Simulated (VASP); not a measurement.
# SmNb (P6_3/mmc) in VASP: notebook

Runs on SmNb. Level: PBE. Tasks: single point, relaxation of cell and atoms.

Everything below comes from runs of VASP 6.6.1. Logs are shortened: lines on timing, memory, paths and dates and some standing lists are left out, and cuts for length are marked.

## Step 1: The cell of the first run

Symmetry: P6_3/mmc, No. 194, hexagonal system. The conventional cell has a = 5.419 Å, b = 5.419 Å, c = 8.167 Å, α = 90.00°, β = 90.00°, γ = 120.00°. Sm (site symmetry -3m) has 6 Nb at 3.24 Å and 8 Sm at 3.74 to 4.08 Å within 4.3 Å. Within 3.8 Å of Sm (site symmetry -6m2) lie 8 Nb at 2.88 to 3.35 Å and 6 Sm at 3.74 Å. Nb (site symmetry 3m) has 1 Nb at 2.41 Å and 7 Sm at 2.88 to 3.35 Å within 3.4 Å.

The cell was generated, and may not be a known phase.

## Step 2: Single point, PBE

The input, INCAR:

```
  ALGO = Normal
  EDIFF = 1E-6
  ENCUT = 500
  GGA = PE
  GGA_COMPAT = False
  ISIF = 2
  ISMEAR = 0
  LASPH = True
  LCHARG = False
  LMAXMIX = 6
  LREAL = False
  LWAVE = False
  NBANDS = 58
  NELM = 200
  PREC = Accurate
  SIGMA = 0.1
```

The input, KPOINTS:

```
k-points
0
Gamma
  6 6 4
```

The input, POSCAR:

```
SmNb
1.0
    5.4189412831      0.0000000000      0.0000000000
   -2.7094706415      4.6929408128      0.0000000000
    0.0000000000      0.0000000000      8.1670806796
Sm Nb
4 4
Direct
    0.0000000000      0.0000000000      0.0000000000
    0.0000000000      0.0000000000      0.5000000000
    0.3333333333      0.6666666667      0.2500000000
    0.6666666667      0.3333333333      0.7500000000
    0.3333333333      0.6666666667      0.6022718094
    0.6666666667      0.3333333333      0.1022718094
    0.6666666667      0.3333333333      0.3977281906
    0.3333333333      0.6666666667      0.8977281906
```

Potentials or basis: VASP PAW PBE potentials, release 64 (Sm_3, Nb_sv), 4f in core.

Run with:

```bash
$ cat potpaw_PBE.64/Sm_3/POTCAR potpaw_PBE.64/Nb_sv/POTCAR > POTCAR
$ mpirun -np 1 vasp_std > vasp.out
```

OUTCAR:

```text
EDIFF = 1E-6
   ENCUT = 500
   GGA = PE
   ISIF = 2
   ISMEAR = 0
   LASPH = True
   LREAL = False
   NELM = 200
   PREC = Accurate

 ion  position               nearest neighbor table
   1  0.000  0.000  0.000-   6 3.24   8 3.24   8 3.24   6 3.24   6 3.24   8 3.24   3 3.74   4 3.74
                             3 3.74   4 3.74   3 3.74   4 3.74
   2  0.000  0.000  0.500-   5 3.24   7 3.24   5 3.24   7 3.24   7 3.24   5 3.24   3 3.74   4 3.74
                             3 3.74   4 3.74   3 3.74   4 3.74
   3  0.333  0.667  0.250-   5 2.88   8 2.88   6 3.35   7 3.35   6 3.35   7 3.35   7 3.35   6 3.35
                             1 3.74   2 3.74   1 3.74   2 3.74   1 3.74   2 3.74
   4  0.667  0.333  0.750-   6 2.88   7 2.88   5 3.35   8 3.35   5 3.35   8 3.35   5 3.35   8 3.35
                             1 3.74   2 3.74   1 3.74   2 3.74   1 3.74   2 3.74
   5  0.333  0.667  0.602-   8 2.41   3 2.88   2 3.24   2 3.24   2 3.24   4 3.35   4 3.35   4 3.35

   6  0.667  0.333  0.102-   7 2.41   4 2.88   1 3.24   1 3.24   1 3.24   3 3.35   3 3.35   3 3.35

   7  0.667  0.333  0.398-   6 2.41   4 2.88   2 3.24   2 3.24   2 3.24   3 3.35   3 3.35   3 3.35

   8  0.333  0.667  0.898-   5 2.41   3 2.88   1 3.24   1 3.24   1 3.24   4 3.35   4 3.35   4 3.35

  LATTYP: Found a hexagonal cell.
 ALAT       =     5.4189412831
 C/A-ratio  =     1.5071358505

  Lattice vectors:

 A1 = (   5.4189412831,   0.0000000000,   0.0000000000)
 A2 = (  -2.7094706415,   4.6929408128,   0.0000000000)
 A3 = (   0.0000000000,   0.0000000000,   8.1670806796)

Analysis of symmetry for initial positions (statically):
=====================================================================
 Subroutine PRICEL returns:
 Original cell was already a primitive cell.

 Routine SETGRP: Setting up the symmetry group for a
 hexagonal supercell.

 Subroutine GETGRP returns: Found 24 space group operations
 (whereof 12 operations were pure point group operations)
 out of a pool of 24 trial point group operations.

The static configuration has the point symmetry D_3d.
 The point group associated with its full space group is D_6h.

Analysis of symmetry for dynamics (positions and initial velocities):
=====================================================================
 Subroutine PRICEL returns:
 Original cell was already a primitive cell.

 Routine SETGRP: Setting up the symmetry group for a
 hexagonal supercell.

 Subroutine GETGRP returns: Found 24 space group operations
 (whereof 12 operations were pure point group operations)
 out of a pool of 24 trial point group operations.

The dynamic configuration has the point symmetry D_3d.
 The point group associated with its full space group is D_6h.

 Subroutine INISYM returns: Found 24 space group operations
 (whereof 12 operations are pure point group operations),
 and found     1 'primitive' translations

----------------------------------------------------------------------------------------

                                     Primitive cell

  volume of cell :     207.6952

  direct lattice vectors                    reciprocal lattice vectors
     5.418941283  0.000000000  0.000000000     0.184537892  0.106543001  0.000000000
    -2.709470641  4.692940813  0.000000000     0.000000000  0.213086003  0.000000000
     0.000000000  0.000000000  8.167080680     0.000000000  0.000000000  0.122442772

  length of vectors
     5.418941283  5.418941283  8.167080680     0.213086003  0.213086003  0.122442772

  position of ions in fractional coordinates (direct lattice)
     0.000000000  0.000000000  0.000000000
     0.000000000  0.000000000  0.500000000
     0.333333333  0.666666667  0.250000000
     0.666666667  0.333333333  0.750000000
     0.333333333  0.666666667  0.602271809
     0.666666667  0.333333333  0.102271809
     0.666666667  0.333333333  0.397728191
     0.333333333  0.666666667  0.897728191

  ion indices of the primitive-cell ions
   primitive index   ion index
                 1           1
                 2           2
                 3           3
                 4           4
                 5           5
                 6           6
                 7           7
                 8           8

----------------------------------------------------------------------------------------

 KPOINTS: k-points

Automatic generation of k-mesh.
 Grid dimensions read from file:
 generate k-points for:    6    6    4

 Generating k-lattice:

  Cartesian coordinates                     Fractional coordinates (reciprocal lattice)
     0.030756315  0.017757167  0.000000000     0.166666667  0.000000000  0.000000000
     0.000000000  0.035514334  0.000000000     0.000000000  0.166666667  0.000000000
     0.000000000  0.000000000  0.030610693     0.000000000  0.000000000  0.250000000

  Length of vectors
     0.035514334  0.035514334  0.030610693

  Shift w.r.t. Gamma in fractional coordinates (k-lattice)
     0.000000000  0.000000000  0.000000000

 Subroutine IBZKPT returns following result:
 ===========================================

 Found     21 irreducible k-points:

 Following reciprocal coordinates:
            Coordinates               Weight
  0.000000  0.000000  0.000000      1.000000
  0.166667  0.000000  0.000000      6.000000
  0.333333  0.000000  0.000000      6.000000
  0.500000  0.000000  0.000000      3.000000
  0.166667  0.166667  0.000000      6.000000
  0.333333  0.166667  0.000000     12.000000
[... 13 lines left out ...]
  0.333333  0.166667  0.500000     12.000000
  0.333333  0.333333  0.500000      2.000000
   k-points           NKPTS =     21   k-points in BZ     NKDIM =     21   number of bands    NBANDS=     58
   number of dos      NEDOS =    301   number of ions     NIONS =      8
   total plane-waves  NPLWV =  96000
   dimension x,y,z NGX =    40 NGY =   40 NGZ =   60
   dimension x,y,z NGXF=    80 NGYF=   80 NGZF=  120
   ions per type =               4   4
   NGX,Y,Z   is equivalent  to a cutoff of  12.27, 12.27, 12.21 a.u.
   NGXF,Y,Z  is equivalent  to a cutoff of  24.54, 24.54, 24.43 a.u.
 SYSTEM =  unknown system
   PREC   = accura    normal or accurate (medium, high low for compatibility)
   ISTART =      0    job   : 0-new  1-cont  2-samecut
   ICHARG =      2    charge: 1-file 2-atom 10-const
   ISPIN  =      1    spin polarized calculation?
   LNONCOLLINEAR =      F non collinear calculations
   LSORBIT =      F    spin-orbit coupling
   LASPH  =      T    aspherical Exc in radial PAW
   ENCUT  =  500.0 eV  36.75 Ry    6.06 a.u.   9.88  9.88 14.89*2*pi/ulx,y,z
   NELM   =    200;   NELMIN=  2; NELMDL= -5     # of ELM steps
   EDIFF  = 0.1E-05   stopping-criterion for ELM
   LREAL  =      F    real-space projection
   EDIFFG = 0.1E-04   stopping-criterion for IOM
   NSW    =      0    number of steps for IOM
   IBRION =     -1    ionic relax: 0-MD 1-quasi-New 2-CG
   NFREE  =      0    steps in history (QN), initial steepest desc. (CG)
   ISIF   =      2    stress and relaxation
   ISYM   =      2    0-nonsym 1-usesym 2-fastsym
   POTIM  = 0.5000    time-step for ionic-motion
   TEBEG  =    0.0;   TEEND  =   0.0 temperature during run
   PSTRESS=    0.0 pullay stress
   NELECT =      96.0000    total number of electrons
   NUPDOWN=      -1.0000    fix difference up-down
   EMIN   =  10.00;   EMAX   =-10.00  energy-range for DOS
   EFERMI =   0.00;   METHOD = LEGACY
   ISMEAR =     0;   SIGMA  =   0.10  broadening in eV -4-tet -1-fermi 0-gaus
   EFERMI_NEDOS =   21; number of points for ismear=-14 and -15
   IALGO  =     38    algorithm
   IMIX   =      4    mixing-type and parameters
     AMIX     =   0.40;   BMIX     =  1.00
     AMIX_MAG =   1.60;   BMIX_MAG =  1.00
  volume/ion in A,a.u.               =      25.96       175.20
  Fermi-wavevector in a.u.,A,eV,Ry     =   1.265775  2.391968 21.799063  1.602186
  Thomas-Fermi vector in A             =   2.399010
   LORBIT       =      0    0 simple, 1 ext, 2 COOP (PROOUT), +10 PAW based schemes
   GGA     = PE    functional components
   LHFCALC =     F    Hartree Fock is set to
   AEXX    =    0.0000 exact exchange contribution
   IVDW    =     0    specifies the selected vdW correction
   LEPSILON=     F    determine dielectric tensor
   LRPA    =     F    only Hartree local field effects (RPA)
 non-spin polarized calculation
 Gauss-broadening in eV      SIGMA  =   0.10
  energy-cutoff  :      500.00
  volume of cell :      207.70
 maximum number of plane-waves:      5298
 NGX is ok and might be reduce to    40

 number of electron      95.9999996 magnetization

 Free energy of the ion-electron system (eV)
  ---------------------------------------------------
  ext. energy  EPLUGINS =         0.00000000
  ---------------------------------------------------
  free energy    TOTEN  =       -56.13442639 eV

  energy without entropy =      -56.09128014  energy(sigma->0) =      -56.11285326

 E-fermi :   5.6729     XC(G=0): -10.7045

 val. band max:        5.6584762588   @ k =   0.3333   0.0000   0.2500
 cond. band min:       5.7060339988   @ k =   0.3333   0.0000   0.2500
 fundamental gap:      0.0475577400
 Fermi energy:         5.6728525587

 k-point     1 :       0.0000    0.0000    0.0000
  band No.  band energies     occupation
      1     -48.8219      2.00000
      2     -48.8109      2.00000
      3     -48.5225      2.00000
      4     -48.5112      2.00000
      5     -35.1008      2.00000
      6     -35.0926      2.00000
[... 50 lines left out ...]
     57       8.1354      0.00000
     58       8.6495      0.00000

 k-point     2 :       0.1667    0.0000    0.0000
  band No.  band energies     occupation
      1     -48.8212      2.00000
      2     -48.8115      2.00000
      3     -48.5218      2.00000
      4     -48.5118      2.00000
      5     -35.1007      2.00000
      6     -35.0928      2.00000
[... 50 lines left out ...]
     57       8.0881      0.00000
     58       8.1113      0.00000

 k-point     3 :       0.3333    0.0000    0.0000
  band No.  band energies     occupation
      1     -48.8195      2.00000
      2     -48.8132      2.00000
      3     -48.5201      2.00000
      4     -48.5136      2.00000
      5     -35.1004      2.00000
      6     -35.0932      2.00000
[... 1033 lines left out ...]
      3     -48.5169      2.00000
      4     -48.5169      2.00000
      5     -35.0969      2.00000
      6     -35.0969      2.00000
[... 50 lines left out ...]
     57       7.5000      0.00000
     58       7.5017      0.00000

 k-point    21 :       0.3333    0.3333    0.5000
  band No.  band energies     occupation
      1     -48.8163      2.00000
      2     -48.8163      2.00000
      3     -48.5169      2.00000
      4     -48.5169      2.00000
      5     -35.0969      2.00000
      6     -35.0969      2.00000
[... 50 lines left out ...]
     57       7.5799      0.00000
     58       7.6949      0.00000

------------------------ aborting loop because EDIFF is reached ----------------------------------------

  FORCE on cell =-STRESS in cart. coord.  units (eV):
  Direction    XX          YY          ZZ          XY          YZ          ZX
  --------------------------------------------------------------------------------------
  -------------------------------------------------------------------------------------
  Total        0.2929804      0.2929804      0.3678790      0.0000000     -0.0000000      0.0000000
  in kB        2.2600743      2.2600743      2.8378486      0.0000000     -0.0000000      0.0000000
  external PRESSURE =       2.4526657 kB  Pullay stress =       0.0000000 kB

 VOLUME and BASIS-vectors are now :
 -----------------------------------------------------------------------------
  energy-cutoff  :      500.00
  volume of cell :      207.70
      direct lattice vectors                 reciprocal lattice vectors
     5.418941283  0.000000000  0.000000000     0.184537892  0.106543001  0.000000000
    -2.709470641  4.692940813  0.000000000     0.000000000  0.213086003  0.000000000
     0.000000000  0.000000000  8.167080680     0.000000000  0.000000000  0.122442772

 POSITION                                       TOTAL-FORCE (eV/Angst)
 -----------------------------------------------------------------------------------
      0.00000      0.00000      0.00000        -0.000000      0.000000     -0.000000
      0.00000      0.00000      4.08354        -0.000000      0.000000     -0.000000
     -0.00000      3.12863      2.04177         0.000000      0.000000     -0.000000
      2.70947      1.56431      6.12531        -0.000000      0.000000     -0.000000
     -0.00000      3.12863      4.91880         0.000000     -0.000000     -0.004003
      2.70947      1.56431      0.83526        -0.000000      0.000000     -0.004003
      2.70947      1.56431      3.24828         0.000000      0.000000      0.004003
     -0.00000      3.12863      7.33182         0.000000     -0.000000      0.004003
 -----------------------------------------------------------------------------------
    total drift:                                0.000000     -0.000000     -0.000000

  FREE ENERGIE OF THE ION-ELECTRON SYSTEM (eV)
  ---------------------------------------------------
  free  energy   TOTEN  =       -56.1344263870 eV

  energy  without entropy=      -56.0912801404  energy(sigma->0) =      -56.11285326
```

Wall time 2.1 min (1 thread of Intel Xeon 6975P-C (Granite Rapids), shared host); peak memory 0.39 GiB.

Results:

- Free energy: -56.1344 eV
- Pressure: 0.2 GPa
- Largest force: 0.004 eV/Å
- Band gap on the k mesh: zero (bands 48 and 49 overlap by 0.57 eV)

Forces on the atoms (eV/Å):
```
Sm   0.000  0.000  0.000
Sm   0.000  0.000  0.000
Sm   0.000  0.000  0.000
Sm   0.000  0.000  0.000
Nb   0.000  0.000 -0.004
Nb   0.000  0.000 -0.004
Nb   0.000  0.000  0.004
Nb   0.000  0.000  0.004
```

Levels at points of the mesh, in eV from the Fermi level:
| k point | band 45 | band 46 | band 47 | band 48 | band 49 | band 50 | band 51 | band 52 |
| --- | --- | --- | --- | --- | --- | --- | --- | --- |
| (0.00, 0.00, 0.00) | -0.37 | -0.35 | -0.35 | -0.23 | -0.23 | -0.06 | -0.03 | -0.03 |
| (0.50, 0.00, 0.00) | -0.82 | -0.65 | -0.61 | -0.56 | -0.38 | -0.10 | 0.99 | 1.20 |
| (0.00, 0.00, 0.50) | -0.50 | -0.50 | -0.48 | -0.48 | -0.48 | -0.48 | 0.84 | 0.84 |
| (0.50, 0.00, 0.50) | -0.62 | -0.62 | 0.06 | 0.06 | 0.49 | 0.49 | 0.69 | 0.69 |

Caveat: spin-orbit coupling is left out, which moves the levels of the heavy elements; the 4f electrons are frozen in the core, so they carry no moment and show no levels.

## Step 3: Relaxation of cell and atoms, PBE

This run uses another cell than the first one, of 22.17 Å³/atom.

The input, INCAR:

```
SYSTEM = SmNb
PREC = Accurate
ENCUT = 500
EDIFF = 1E-7
ISMEAR = 0
SIGMA = 0.2
LREAL = .FALSE.
LASPH = .TRUE.
NELM = 200
ALGO = Normal
ISIF = 3
LWAVE = .FALSE.
LCHARG = .FALSE.
GGA = PE
IBRION = 2
NSW = 36
EDIFFG = -0.08
GGA_COMPAT = .FALSE.
NELMIN = 4
LMAXMIX = 6
```

The input, KPOINTS:

```
regular mesh
0
G
  5 5 2
  0 0 0
```

The input, POSCAR:

```
SmNb
1.0
    3.9241393900      0.0000000000      0.0000000000
   -1.9620696900      3.3984044000      0.0000000000
    0.0000000000      0.0000000000     13.2978146900
Sm Nb
4 4
Direct
    0.3333333300      0.6666666700      0.3841500300
    0.6666666700      0.3333333300      0.8841500300
    0.6666666700      0.3333333300      0.6158499700
    0.3333333300      0.6666666700      0.1158499700
    0.6666666700      0.3333333300      0.2500000000
    0.3333333300      0.6666666700      0.7500000000
    0.0000000000      0.0000000000      0.5000000000
    0.0000000000      0.0000000000      0.0000000000
```

Potentials or basis: VASP PAW PBE potentials, release 64 (Sm_3, Nb_sv), 4f in core.

Run with:

```bash
$ cat potpaw_PBE.64/Sm_3/POTCAR potpaw_PBE.64/Nb_sv/POTCAR > POTCAR
$ mpirun -np 1 vasp_std > vasp.out
```

Run time: 13 min. Hardware: 1 thread of Intel Xeon 6975P-C (Granite Rapids), shared host; peak memory 0.34 GiB.

It converged, with:

```
Free energy                           : -54.4120 eV
Relaxed volume                        : 23.67 Å³/atom
Relaxed cell                          : a = 3.277 Å, b = 3.277 Å, c = 20.364 Å, α = 90.00°, β = 90.00°, γ = 120.00°
Space group after relaxing (to 0.1 Å) : P6_3/mmc (No. 194)
Energy gained by relaxing             : 909.8 meV/atom
Ionic steps                           : 10
Pressure after relaxing               : 0.0 GPa
Largest force after relaxing          : 0.035 eV/Å
Band gap on the k mesh                : zero (bands 48 and 49 overlap by 0.49 eV)
```

Forces on the atoms (eV/Å):
```
Sm   0.000  0.000 -0.035
Sm   0.000  0.000 -0.035
Sm   0.000  0.000  0.035
Sm   0.000  0.000  0.035
Nb   0.000  0.000  0.000
Nb   0.000  0.000  0.000
Nb   0.000  0.000  0.000
Nb   0.000  0.000  0.000
```

Stress tensor (GPa, compression positive):
```
-0.14  0.00  0.00
 0.00 -0.14  0.00
 0.00  0.00  0.29
```

The path:
| step | energy change (eV) | largest force (eV/Å) | pressure (GPa) | volume (Å³) |
| --- | --- | --- | --- | --- |
| 1 | 0.0000 | 0.9803 | 15.10 | 177.34 |
| 2 | -1.4827 | 0.3090 | -4.80 | 236.39 |
| 3 | -1.7455 | 0.4485 | -0.86 | 216.82 |
| 4 | -2.2363 | 0.4741 | -1.59 | 216.62 |
| 5 | -4.2986 | 0.0859 | -3.82 | 213.40 |
| 6 | -6.7674 | 1.1316 | -1.51 | 196.72 |
| 7 | -6.9164 | 0.6174 | 1.38 | 183.78 |
| 8 | -7.0377 | 0.8190 | 0.23 | 188.73 |
| 9 | -7.2371 | 0.3504 | -0.01 | 189.11 |
| 10 | -7.2781 | 0.0348 | 0.00 | 189.38 |

Final structure:
```cif
data_structure
_symmetry_space_group_name_H-M 'P 1'
_symmetry_Int_Tables_number 1
_cell_length_a 3.2769
_cell_length_b 3.2769
_cell_length_c 20.3638
_cell_angle_alpha 90.000
_cell_angle_beta 90.000
_cell_angle_gamma 120.000
_cell_volume 189.38
loop_
_atom_site_label
_atom_site_type_symbol
_atom_site_fract_x
_atom_site_fract_y
_atom_site_fract_z
_atom_site_occupancy
Sm1 Sm 0.33333 0.66667 0.37574 1
Sm2 Sm 0.66667 0.33333 0.87574 1
Sm3 Sm 0.66667 0.33333 0.62426 1
Sm4 Sm 0.33333 0.66667 0.12426 1
Nb1 Nb 0.66667 0.33333 0.25000 1
Nb2 Nb 0.33333 0.66667 0.75000 1
Nb3 Nb 0.00000 0.00000 0.50000 1
Nb4 Nb 0.00000 0.00000 0.00000 1
```

Levels at points of the mesh, in eV from the Fermi level:
| k point | band 45 | band 46 | band 47 | band 48 | band 49 | band 50 |
| --- | --- | --- | --- | --- | --- | --- |
| (0.00, 0.00, 0.00) | 0.12 | 0.22 | 0.22 | 0.34 | 0.34 | 0.59 |
| (0.00, 0.00, 0.50) | 0.14 | 0.14 | 0.29 | 0.29 | 0.29 | 0.29 |

Caveat: the k points lie up to 0.44 Å⁻¹ apart in the final cell; a cell axis changed by over 15 % at a fixed basis, so the end point is rough; spin-orbit coupling is left out, which moves the levels of the heavy elements; the 4f electrons are frozen in the core, so they carry no moment and show no levels; the relaxation stopped at a loose force limit of 0.08 eV/Å, so its end isn't a converged minimum. Spin polarisation is off, so any magnetic state and its effect on volume and gap are missing.

The gap in the log of VASP goes by the Fermi energy; the results here count the filled bands.